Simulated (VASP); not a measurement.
# ZnTe3P2Pt (P4/mmm) in VASP: notebook

Runs on ZnTe3P2Pt. Level: PBE. Tasks: single point, relaxation of cell and atoms.

All numbers are computed with VASP 6.6.1; they aren't measurements. Logs are shortened: lines on timing, memory, paths and dates and some standing lists are left out, and cuts for length are marked.

## 1. The cell of the first run

The structure is tetragonal, space group P4/mmm (No. 123). The conventional cell has a = 5.638 Å, b = 5.638 Å, c = 5.497 Å, α = 90.00°, β = 90.00°, γ = 90.00°. Zn (site symmetry 4/mmm) has 2 Te at 2.75 Å and 4 P at 2.82 Å within 3.6 Å. Within 3.6 Å of Te (site symmetry mmm) lie 2 P at 2.75 Å and 2 Te at 2.82 Å and 2 Pt at 2.82 Å. Within 3.6 Å of Te (site symmetry 4/mmm) lie 2 Zn at 2.75 Å and 4 Te at 2.82 Å. Within 3.6 Å of P (site symmetry mmm) lie 2 Te at 2.75 Å and 2 Zn at 2.82 Å. Pt (site symmetry 4/mmm) has 4 Te at 2.82 Å within 3.7 Å.

The cell was generated, and may not be a known phase.

## 2. Single point, PBE

File INCAR:

```
ALGO = Normal ; EDIFF = 1E-7
ENCUT = 520 ; GGA = PE
ISIF = 2 ; ISMEAR = 0
LASPH = True ; LCHARG = False
LREAL = False ; LWAVE = False
NBANDS = 34 ; NELM = 60
PREC = Accurate ; SIGMA = 0.2
```

File KPOINTS:

```
k-points
0
Gamma
  3 3 3
```

File POSCAR:

```
ZnTe3P2Pt
1.0
    5.6383539777      0.0000000000      0.0000000000
    0.0000000000      5.6383539777      0.0000000000
    0.0000000000      0.0000000000      5.4973093393
Zn Te P Pt
1 3 2 1
Direct
    0.0000000000      0.0000000000      0.5000000000
    0.0000000000      0.5000000000      0.0000000000
    0.5000000000      0.0000000000      0.0000000000
    0.0000000000      0.0000000000      0.0000000000
    0.0000000000      0.5000000000      0.5000000000
    0.5000000000      0.0000000000      0.5000000000
    0.5000000000      0.5000000000      0.0000000000
```

Potentials or basis: VASP PAW PBE potentials, release 64 (Zn, Te, P, Pt).

Started as:

```sh
cat potpaw_PBE.64/Zn/POTCAR potpaw_PBE.64/Te/POTCAR potpaw_PBE.64/P/POTCAR potpaw_PBE.64/Pt/POTCAR > POTCAR
mpirun -np 1 vasp_std > vasp.out
```

OUTCAR:

```text
EDIFF = 1E-7
   ENCUT = 520
   GGA = PE
   ISIF = 2
   ISMEAR = 0
   LASPH = True
   LREAL = False
   NELM = 60
   PREC = Accurate

 ion  position               nearest neighbor table
   1  0.000  0.000  0.500-   4 2.75   4 2.75   6 2.82   5 2.82   5 2.82   6 2.82
   2  0.000  0.500  0.000-   5 2.75   5 2.75   7 2.82   4 2.82   4 2.82   7 2.82
   3  0.500  0.000  0.000-   6 2.75   6 2.75   7 2.82   4 2.82   7 2.82   4 2.82
   4  0.000  0.000  0.000-   1 2.75   1 2.75   3 2.82   2 2.82   2 2.82   3 2.82
   5  0.000  0.500  0.500-   2 2.75   2 2.75   1 2.82   1 2.82
   6  0.500  0.000  0.500-   3 2.75   3 2.75   1 2.82   1 2.82
   7  0.500  0.500  0.000-   2 2.82   3 2.82   3 2.82   2 2.82

  LATTYP: Found a simple tetragonal cell.
 ALAT       =     5.6383539777
 C/A-ratio  =     0.9749847848

  Lattice vectors:

 A1 = (   5.6383539777,   0.0000000000,   0.0000000000)
 A2 = (   0.0000000000,   5.6383539777,   0.0000000000)
 A3 = (   0.0000000000,   0.0000000000,   5.4973093393)

Analysis of symmetry for initial positions (statically):
=====================================================================
 Subroutine PRICEL returns:
 Original cell was already a primitive cell.

 Routine SETGRP: Setting up the symmetry group for a
 simple tetragonal supercell.

 Subroutine GETGRP returns: Found 16 space group operations
 (whereof 16 operations were pure point group operations)
 out of a pool of 16 trial point group operations.

The static configuration has the point symmetry D_4h.

Analysis of symmetry for dynamics (positions and initial velocities):
=====================================================================
 Subroutine PRICEL returns:
 Original cell was already a primitive cell.

 Routine SETGRP: Setting up the symmetry group for a
 simple tetragonal supercell.

 Subroutine GETGRP returns: Found 16 space group operations
 (whereof 16 operations were pure point group operations)
 out of a pool of 16 trial point group operations.

The dynamic configuration has the point symmetry D_4h.

 Subroutine INISYM returns: Found 16 space group operations
 (whereof 16 operations are pure point group operations),
 and found     1 'primitive' translations

----------------------------------------------------------------------------------------

                                     Primitive cell

  volume of cell :     174.7652

  direct lattice vectors                    reciprocal lattice vectors
     5.638353978  0.000000000  0.000000000     0.177356726  0.000000000  0.000000000
     0.000000000  5.638353978  0.000000000     0.000000000  0.177356726  0.000000000
     0.000000000  0.000000000  5.497309339     0.000000000  0.000000000  0.181907173

  length of vectors
     5.638353978  5.638353978  5.497309339     0.177356726  0.177356726  0.181907173

  position of ions in fractional coordinates (direct lattice)
     0.000000000  0.000000000  0.500000000
     0.000000000  0.500000000  0.000000000
     0.500000000  0.000000000  0.000000000
     0.000000000  0.000000000  0.000000000
     0.000000000  0.500000000  0.500000000
     0.500000000  0.000000000  0.500000000
     0.500000000  0.500000000  0.000000000

  ion indices of the primitive-cell ions
   primitive index   ion index
                 1           1
                 2           2
                 3           3
                 4           4
                 5           5
                 6           6
                 7           7

----------------------------------------------------------------------------------------

 KPOINTS: k-points

Automatic generation of k-mesh.
 Grid dimensions read from file:
 generate k-points for:    3    3    3

 Generating k-lattice:

  Cartesian coordinates                     Fractional coordinates (reciprocal lattice)
     0.059118909  0.000000000  0.000000000     0.333333333  0.000000000  0.000000000
     0.000000000  0.059118909  0.000000000     0.000000000  0.333333333  0.000000000
     0.000000000  0.000000000  0.060635724     0.000000000  0.000000000  0.333333333

  Length of vectors
     0.059118909  0.059118909  0.060635724

  Shift w.r.t. Gamma in fractional coordinates (k-lattice)
     0.000000000  0.000000000  0.000000000

 Subroutine IBZKPT returns following result:
 ===========================================

 Found      6 irreducible k-points:

 Following reciprocal coordinates:
            Coordinates               Weight
  0.000000  0.000000  0.000000      1.000000
  0.333333  0.000000  0.000000      4.000000
  0.333333  0.333333  0.000000      4.000000
  0.000000  0.000000  0.333333      2.000000
  0.333333  0.000000  0.333333      8.000000
  0.333333  0.333333  0.333333      8.000000
   k-points           NKPTS =      6   k-points in BZ     NKDIM =      6   number of bands    NBANDS=     34
   number of dos      NEDOS =    301   number of ions     NIONS =      7
   total plane-waves  NPLWV =  74088
   dimension x,y,z NGX =    42 NGY =   42 NGZ =   42
   dimension x,y,z NGXF=    84 NGYF=   84 NGZF=   84
   ions per type =               1   3   2   1
   NGX,Y,Z   is equivalent  to a cutoff of  12.38, 12.38, 12.70 a.u.
   NGXF,Y,Z  is equivalent  to a cutoff of  24.77, 24.77, 25.40 a.u.
 SYSTEM =  unknown system
   PREC   = accura    normal or accurate (medium, high low for compatibility)
   ISTART =      0    job   : 0-new  1-cont  2-samecut
   ICHARG =      2    charge: 1-file 2-atom 10-const
   ISPIN  =      1    spin polarized calculation?
   LNONCOLLINEAR =      F non collinear calculations
   LSORBIT =      F    spin-orbit coupling
   LASPH  =      T    aspherical Exc in radial PAW
   ENCUT  =  520.0 eV  38.22 Ry    6.18 a.u.  10.48 10.48 10.22*2*pi/ulx,y,z
   NELM   =     60;   NELMIN=  2; NELMDL= -5     # of ELM steps
   EDIFF  = 0.1E-06   stopping-criterion for ELM
   LREAL  =      F    real-space projection
   EDIFFG = 0.1E-05   stopping-criterion for IOM
   NSW    =      0    number of steps for IOM
   IBRION =     -1    ionic relax: 0-MD 1-quasi-New 2-CG
   NFREE  =      0    steps in history (QN), initial steepest desc. (CG)
   ISIF   =      2    stress and relaxation
   ISYM   =      2    0-nonsym 1-usesym 2-fastsym
   POTIM  = 0.5000    time-step for ionic-motion
   TEBEG  =    0.0;   TEEND  =   0.0 temperature during run
   PSTRESS=    0.0 pullay stress
   NELECT =      50.0000    total number of electrons
   NUPDOWN=      -1.0000    fix difference up-down
   EMIN   =  10.00;   EMAX   =-10.00  energy-range for DOS
   EFERMI =   0.00;   METHOD = LEGACY
   ISMEAR =     0;   SIGMA  =   0.20  broadening in eV -4-tet -1-fermi 0-gaus
   EFERMI_NEDOS =   21; number of points for ismear=-14 and -15
   IALGO  =     38    algorithm
   IMIX   =      4    mixing-type and parameters
     AMIX     =   0.40;   BMIX     =  1.00
     AMIX_MAG =   1.60;   BMIX_MAG =  1.00
  volume/ion in A,a.u.               =      24.97       168.48
  Fermi-wavevector in a.u.,A,eV,Ry     =   1.078731  2.038506 15.832567  1.163661
  Thomas-Fermi vector in A             =   2.214678
   LORBIT       =      0    0 simple, 1 ext, 2 COOP (PROOUT), +10 PAW based schemes
   GGA     = PE    functional components
   LHFCALC =     F    Hartree Fock is set to
   AEXX    =    0.0000 exact exchange contribution
   IVDW    =     0    specifies the selected vdW correction
   LEPSILON=     F    determine dielectric tensor
   LRPA    =     F    only Hartree local field effects (RPA)
 non-spin polarized calculation
 Gauss-broadening in eV      SIGMA  =   0.20
  energy-cutoff  :      520.00
  volume of cell :      174.77
 maximum number of plane-waves:      4724
 NGX is ok and might be reduce to    42

 number of electron      50.0000021 magnetization

 Free energy of the ion-electron system (eV)
  ---------------------------------------------------
  ext. energy  EPLUGINS =         0.00000000
  ---------------------------------------------------
  free energy    TOTEN  =       -23.52900259 eV

  energy without entropy =      -23.39511791  energy(sigma->0) =      -23.46206025

 E-fermi :   5.9840     XC(G=0):  -9.7756

 val. band max:        5.9386811833   @ k =   0.3333   0.3333   0.0000
 cond. band min:       6.0017134145   @ k =   0.3333   0.3333   0.3333
 fundamental gap:      0.0630322313
 Fermi energy:         5.9839801305

 k-point     1 :       0.0000    0.0000    0.0000
  band No.  band energies     occupation
      1      -9.0415      2.00000
      2      -6.7265      2.00000
      3      -4.7100      2.00000
      4      -2.9326      2.00000
      5      -2.4203      2.00000
      6      -1.3179      2.00000
[... 26 lines left out ...]
     33      10.1207      0.00000
     34      10.4496      0.00000

 k-point     2 :       0.3333    0.0000    0.0000
  band No.  band energies     occupation
      1      -8.6744      2.00000
      2      -7.1562      2.00000
      3      -5.2604      2.00000
      4      -2.8700      2.00000
      5      -2.5135      2.00000
      6      -1.2339      2.00000
[... 26 lines left out ...]
     33      11.0526      0.00000
     34      11.0914      0.00000

 k-point     3 :       0.3333    0.3333    0.0000
  band No.  band energies     occupation
      1      -8.2560      2.00000
      2      -7.1498      2.00000
      3      -6.3146      2.00000
      4      -2.7789      2.00000
      5      -2.5688      2.00000
      6      -1.0772      2.00000
[... 26 lines left out ...]
     33      10.6865      0.00000
     34      11.3937      0.00000

 k-point     4 :       0.0000    0.0000    0.3333
  band No.  band energies     occupation
      1      -8.9139      2.00000
      2      -6.4855      2.00000
      3      -4.6198      2.00000
      4      -4.0107      2.00000
      5      -3.4987      2.00000
      6      -1.4563      2.00000
[... 26 lines left out ...]
     33      10.1056      0.00000
     34      10.1056      0.00000

 k-point     5 :       0.3333    0.0000    0.3333
  band No.  band energies     occupation
      1      -8.5453      2.00000
      2      -6.9443      2.00000
      3      -5.0235      2.00000
      4      -4.0631      2.00000
      5      -3.6525      2.00000
      6      -1.4106      2.00000
[... 26 lines left out ...]
     33      10.7010      0.00000
     34      10.9600      0.00000

 k-point     6 :       0.3333    0.3333    0.3333
  band No.  band energies     occupation
      1      -8.1249      2.00000
      2      -6.9294      2.00000
      3      -6.1340      2.00000
      4      -3.9425      2.00000
      5      -3.7102      2.00000
      6      -1.3528      2.00000
[... 26 lines left out ...]
     33      10.5595      0.00000
     34      10.5924      0.00000

------------------------ aborting loop because EDIFF is reached ----------------------------------------

  FORCE on cell =-STRESS in cart. coord.  units (eV):
  Direction    XX          YY          ZZ          XY          YZ          ZX
  --------------------------------------------------------------------------------------
  -------------------------------------------------------------------------------------
  Total        0.1909617      0.1909617      0.0715619      0.0000000      0.0000000     -0.0000000
  in kB        1.7506604      1.7506604      0.6560512      0.0000000      0.0000000     -0.0000000
  external PRESSURE =       1.3857907 kB  Pullay stress =       0.0000000 kB

 VOLUME and BASIS-vectors are now :
 -----------------------------------------------------------------------------
  energy-cutoff  :      520.00
  volume of cell :      174.77
      direct lattice vectors                 reciprocal lattice vectors
     5.638353978  0.000000000  0.000000000     0.177356726  0.000000000  0.000000000
     0.000000000  5.638353978  0.000000000     0.000000000  0.177356726  0.000000000
     0.000000000  0.000000000  5.497309339     0.000000000  0.000000000  0.181907173

 POSITION                                       TOTAL-FORCE (eV/Angst)
 -----------------------------------------------------------------------------------
      0.00000      0.00000      2.74865         0.000000      0.000000      0.000000
      0.00000      2.81918      0.00000         0.000000      0.000000      0.000000
      2.81918      0.00000      0.00000         0.000000      0.000000      0.000000
      0.00000      0.00000      0.00000         0.000000      0.000000      0.000000
      0.00000      2.81918      2.74865         0.000000      0.000000      0.000000
      2.81918      0.00000      2.74865         0.000000      0.000000      0.000000
      2.81918      2.81918      0.00000         0.000000      0.000000      0.000000
 -----------------------------------------------------------------------------------
    total drift:                                0.000000     -0.000000     -0.000000

  FREE ENERGIE OF THE ION-ELECTRON SYSTEM (eV)
  ---------------------------------------------------
  free  energy   TOTEN  =       -23.5290025911 eV

  energy  without entropy=      -23.3951179050  energy(sigma->0) =      -23.46206025
```

It took 46 s on 1 thread of Intel Xeon Platinum 8259CL at 2.50GHz (Skylake/Cascade Lake), shared host; peak memory 0.27 GiB.

Results:

```yaml
Free_energy: -23.5290 eV
Pressure: 0.1 GPa
Band_gap_on_the_k_mesh: zero (bands 25 and 26 overlap by 0.61 eV)
```

Stress tensor (GPa, compression positive):
```
0.18 0.00 0.00
0.00 0.18 0.00
0.00 0.00 0.07
```

Caveat: the k points lie up to 0.38 Å⁻¹ apart, too coarse for converged energies and pressures of a metal; spin-orbit coupling is left out, which moves the levels of the heavy elements.

## 3. Relaxation of cell and atoms, PBE

This run uses another cell than the first one, of 23.75 Å³/atom.

File INCAR:

```
SYSTEM = ZnTe3P2Pt
PREC = Accurate
ENCUT = 600
EDIFF = 1E-6
ISMEAR = 0
SIGMA = 0.2
LREAL = .FALSE.
LASPH = .TRUE.
NELM = 80
ALGO = Normal
ISIF = 3
LWAVE = .FALSE.
LCHARG = .FALSE.
GGA = PE
IBRION = 2
NSW = 36
EDIFFG = -0.08
```

File KPOINTS:

```
regular mesh
0
G
  3 3 3
  0 0 0
```

POSCAR, as its differences from that of step 2:

```diff
@@ -2,5 +2,5 @@
 1.0
-    5.6383539777      0.0000000000      0.0000000000
-    0.0000000000      5.6383539777      0.0000000000
-    0.0000000000      0.0000000000      5.4973093393
+    5.0868477700      0.0000000000      0.0000000000
+    0.0000000000      5.0868477700      0.0000000000
+    0.0000000000      0.0000000000      6.4258969300
 Zn Te P Pt
```

Potentials or basis: VASP PAW PBE potentials, release 64 (Zn, Te, P, Pt).

Started as:

```sh
cat potpaw_PBE.64/Zn/POTCAR potpaw_PBE.64/Te/POTCAR potpaw_PBE.64/P/POTCAR potpaw_PBE.64/Pt/POTCAR > POTCAR
mpirun -np 1 vasp_std > vasp.out
```

Run time: 7.3 min. Hardware: 1 thread of Intel Xeon Platinum 8259CL at 2.50GHz (Skylake/Cascade Lake), shared host; peak memory 0.34 GiB.

Results (log left out):

* Free energy: -23.5267 eV
* Relaxed volume: 24.98 Å³/atom
* Relaxed cell: a = 5.644 Å, b = 5.644 Å, c = 5.488 Å, α = 90.00°, β = 90.00°, γ = 90.00°
* Space group after relaxing (to 0.1 Å): P4/mmm (No. 123)
* Energy gained by relaxing: 393.1 meV/atom
* Ionic steps: 12
* Pressure after relaxing: 0.1 GPa
* Band gap on the k mesh: zero (bands 25 and 26 overlap by 0.61 eV)

Stress tensor (GPa, compression positive):
```
0.05 0.00 0.00
0.00 0.05 0.00
0.00 0.00 0.19
```

Step by step:
| step | energy change (eV) | largest force (eV/Å) | pressure (GPa) | volume (Å³) |
| --- | --- | --- | --- | --- |
| 1 | 0.0000 | 0.0000 | 15.87 | 166.28 |
| 2 | -0.9360 | 0.0000 | -8.50 | 226.63 |
| 3 | -2.0191 | 0.0000 | -2.66 | 195.16 |
| 4 | -2.0198 | 0.0000 | -2.45 | 194.57 |
| 5 | -2.3705 | 0.0000 | -1.94 | 186.33 |
| 6 | -2.2655 | 0.0000 | 7.29 | 160.98 |
| 7 | -2.6503 | 0.0000 | -0.65 | 178.36 |
| 8 | -2.6963 | 0.0000 | 2.64 | 168.65 |
| 9 | -2.7327 | 0.0000 | 0.89 | 173.00 |
| 10 | -2.7341 | 0.0000 | 1.12 | 172.33 |
| 11 | -2.7485 | 0.0000 | -0.26 | 175.89 |
| 12 | -2.7515 | 0.0000 | 0.09 | 174.83 |

Final structure:
```xyz
7
Lattice="5.6440 0.0000 0.0000 0.0000 5.6440 0.0000 0.0000 0.0000 5.4882" Properties=species:S:1:pos:R:3 pbc="T T T"
Zn    0.0000    0.0000    2.7441
Te    0.0000    2.8220    0.0000
Te    2.8220    0.0000    0.0000
Te    5.6440    0.0000    0.0000
P     5.6440    2.8220    2.7441
P     2.8220    0.0000    2.7441
Pt    2.8220    2.8220    0.0000
```

Levels at points of the mesh, in eV from the Fermi level:
```csv
k point,band 23,band 24,band 25,band 26,band 27,band 28
"(0.00, 0.00, 0.00)",-1.90,-1.58,-0.94,-0.46,0.52,0.52
```

Caveat: the k points lie up to 0.38 Å⁻¹ apart in the final cell, too coarse for converged energies and pressures of a metal; spin-orbit coupling is left out, which moves the levels of the heavy elements.

(Part 1 of 2 ends here.)

The gap in the log of VASP goes by the Fermi energy; the results here count the filled bands.